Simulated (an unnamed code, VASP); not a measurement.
One calculation of MoSe3, two programs

```xyz
4
Lattice="3.7214 0.0000 0.0000 0.0000 3.7214 0.0000 0.0000 0.0000 7.2700" Properties=species:S:1:pos:R:3 pbc="T T T"
Mo    0.0000    0.0000    0.0000
Se    0.0000    1.8607    3.6350
Se    1.8607    0.0000    3.6350
Se    1.8607    1.8607    0.0000
```

Change from the starting cell: species swapped into the CdAu3 type (P4/mmm, No. 123).

Alike in both runs: functional PBE; k mesh 6 × 6 × 4; occupations gaussian, width 0.1 eV; collinear spin.

The unnamed code relaxed the structure, and its values are those at the end. VASP's run is a single point on that final structure, the one shown.

|  | VASP | unnamed code |
| --- | --- | --- |
| version | VASP 6.6.1 | unnamed code |
| potentials or method | VASP PAW PBE potentials, release 64 (Mo_sv, Se) | scalar-relativistic, plane waves, PAW |
| plane-wave cutoff (eV) | 520 | 420 |
| valence electrons in the cell | 32 | 62 |

The unnamed code gave:

```
gap on the k mesh at the Fermi level (eV)                     : none
pressure (GPa)                                                : 0.1
net moment per atom (μB)                                      : 0.83
size of the moment on the site where the two differ most (μB) : 2.47
```

**Question.** Which values does VASP return?

**Answer.** gap on the k mesh at the Fermi level (eV): none; pressure (GPa): 0.2; net moment per atom (μB): 0.83; size of the moment on the site where the two differ most (μB): 2.85.

Site moments also hang on the region over which each program counts them. A gap of «none» marks a metal or a gap that the smearing closes. The functional is the same, so the differences come from potentials, cutoffs and numerics. VASP's potentials hold 32 valence electrons a cell and the unnamed code's 62, so a difference there can come from the potentials and not from the codes.

Run times:

- unnamed code: 68 s of wall time on 1 thread of an Arm Neoverse V1, started by `dft run input.yaml --threads 1 --pin off --max-ram 2048MiB --backend cpu --events-out ev --progress --plain --runs-dir out`.

Each run was timed once on a host shared with other jobs, which can slow it. The unnamed code's time covers its whole relaxation, of 5 steps. The unnamed code was a development build.
